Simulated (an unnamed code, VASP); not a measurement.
## Ga2SeS: VASP beside the unnamed code

The input INCAR:

```
PREC = Accurate
ENCUT = 500
EDIFF = 1E-6
ISMEAR = 0
SIGMA = 0.05
LREAL = False
LASPH = True
NELM = 120
ALGO = Normal
ISIF = 2
LWAVE = False
LCHARG = False
NBANDS = 48
GGA_COMPAT = False
```

Contents of KPOINTS:

```
Automatic mesh
0
Gamma
  9 9 2
```

File POSCAR:

```
Ga2SeS
1.0
    3.6247067120      0.0000000000      0.0000000000
   -1.8123533560      3.1390880939      0.0000000000
    0.0000000000      0.0000000000     15.4838738876
Ga Se S
4 2 2
Direct
    0.2231094948      0.6669265015      0.3201595637
    0.7600250411      0.2993425702      0.6798404363
    0.7719955201      0.3346371326      0.8352664845
    0.2286598984      0.6666737044      0.1647335155
    0.5569560189      0.3329731869      0.3978463794
    0.4578966091      0.6967320691      0.6021536206
    0.4353353935      0.6639602265      0.9021282674
    0.5633322961      0.3333751529      0.0978717326
```

Input for the unnamed code:

```yaml
crystal:
  lattice:
    - [3.624706712, 0.0, 0.0]
    - [-1.812353356, 3.1390880939, 0.0]
    - [0.0, 0.0, 15.4838738876]
  atoms:
    - { symbol: Ga, position: [0.2231094948, 0.6669265015, 0.3201595637] }
    - { symbol: Ga, position: [0.7600250411, 0.2993425702, 0.6798404363] }
    - { symbol: Ga, position: [0.7719955201, 0.3346371326, 0.8352664845] }
    - { symbol: Ga, position: [0.2286598984, 0.6666737044, 0.1647335155] }
    - { symbol: Se, position: [0.5569560189, 0.3329731869, 0.3978463794] }
    - { symbol: Se, position: [0.4578966091, 0.6967320691, 0.6021536206] }
    - { symbol: S, position: [0.4353353935, 0.6639602265, 0.9021282674] }
    - { symbol: S, position: [0.5633322961, 0.3333751529, 0.0978717326] }
basis:
  ecutwfc: 420
kpoints:
  mp_grid: { grid: [9, 9, 2] }
hamiltonian:
  xc: lda
scf:
  occupations: { method: gaussian, width: 0.05 }
output:
  forces: true
  stress: true
  eigenvalues: true
```

Change from the starting cell: mode 4 frozen in at -0.400 Å and mode 16 at -0.107 Å (largest displacements).

Alike in both runs: task single point; functional LDA; k mesh 9 × 9 × 2; occupations gaussian, width 0.05 eV; no spin polarisation.

|  | VASP | unnamed code |
| --- | --- | --- |
| version | VASP 6.6.1 | unnamed code |
| potentials or method | VASP PAW LDA potentials, release 64 (Ga_d, Se, S), cutoff 500 eV | scalar-relativistic, plane waves, PAW |
| valence electrons in the cell | 76 | 96 |

The unnamed code gave:

```
gap on the k mesh at the Fermi level (eV)                     : 1.12
least direct gap on the mesh (eV)                             : 1.15
pressure (GPa)                                                : 0.6
traceless stress, the component that is largest in VASP (GPa) : 1.89
rms of the force components (eV/Å)                            : 0.500
```

**Question.** Estimate VASP's values.

**Answer.** gap on the k mesh at the Fermi level (eV): 1.12; least direct gap on the mesh (eV): 1.17; pressure (GPa): 0.8; traceless stress, the component that is largest in VASP (GPa): 1.92; rms of the force components (eV/Å): 0.510.

LDA's correlation is that of Perdew and Zunger in VASP and of Perdew and Wang (1992) in the unnamed code. Atom by atom the forces differ by 0.018 eV/Å (rms over components). VASP's potentials hold 76 valence electrons a cell and the unnamed code's 96, so a difference there can come from the potentials and not from the codes.

Time and hardware:

- unnamed code: 21 s of wall time on 2 threads of an Intel Xeon 6975P-C (Granite Rapids), started by `dft run input.yaml --threads 2 --pin off --max-ram 4096MiB --backend cpu --events-out ev --progress --plain --runs-dir out`.

Each time is that of a single run on a shared host, so it is rough. A time includes anything else that the run computed. The unnamed code was a development build.
